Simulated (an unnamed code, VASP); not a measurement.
## Sb in VASP and in the unnamed code

```
Sb
1.0
     2.17890    1.25799    3.79327
    -2.17890    1.25799    3.79327
     0.00000   -2.51598    3.79327
Sb
2
Cartesian
  0.0000 0.0000 2.6588
  0.0000 0.0000 8.7210
```

Change from the starting cell: volume scaled by 1.04, crystal datasets.

Alike in both runs: task electric field gradients; functional LDA; k mesh 12 × 12 × 12; occupations fermi-dirac, width 0.03 eV; no spin polarisation.

```csv
,VASP,unnamed code
version,VASP 6.6.1,unnamed code
potentials or method,"VASP PAW LDA potentials, release 64 (Sb), cutoff 520 eV","all-electron PAW with datasets made for the crystal, scalar-relativistic"
```

```csv
,VASP,unnamed code,unnamed code less VASP
pressure (GPa),-2.7,-2.9,-0.19
rms of the force components (eV/Å),0.033,0.066,+0.0330
size of Vzz on the site where it differs most (V/Å²),43.1,46.5,+3.38
```

LDA's correlation is that of Perdew and Zunger in VASP and of Perdew and Wang (1992) in the unnamed code. Atom by atom the forces differ by 0.033 eV/Å (rms over components). The unnamed code ran all-electron here, and VASP with PAW potentials.

Neither program's run includes spin-orbit coupling.

Time and hardware:

|  | VASP | unnamed code |
| --- | --- | --- |
| wall time | not given | 8.9 s |
| run on | 1 core | 1 thread |
| processor | Intel Xeon Platinum 8488C (Sapphire Rapids) | Arm Neoverse V2 |
| launch command | `mpirun -np 1 vasp_std > vasp.out` | `dft run input.yaml --threads 1 --pin off --max-ram 3072MiB --backend cpu --events-out ev --progress --plain --runs-dir out` |

Each run was timed once on a shared host, so it is rough. A run may also have computed things that aren't shown. The unnamed code was a development build.
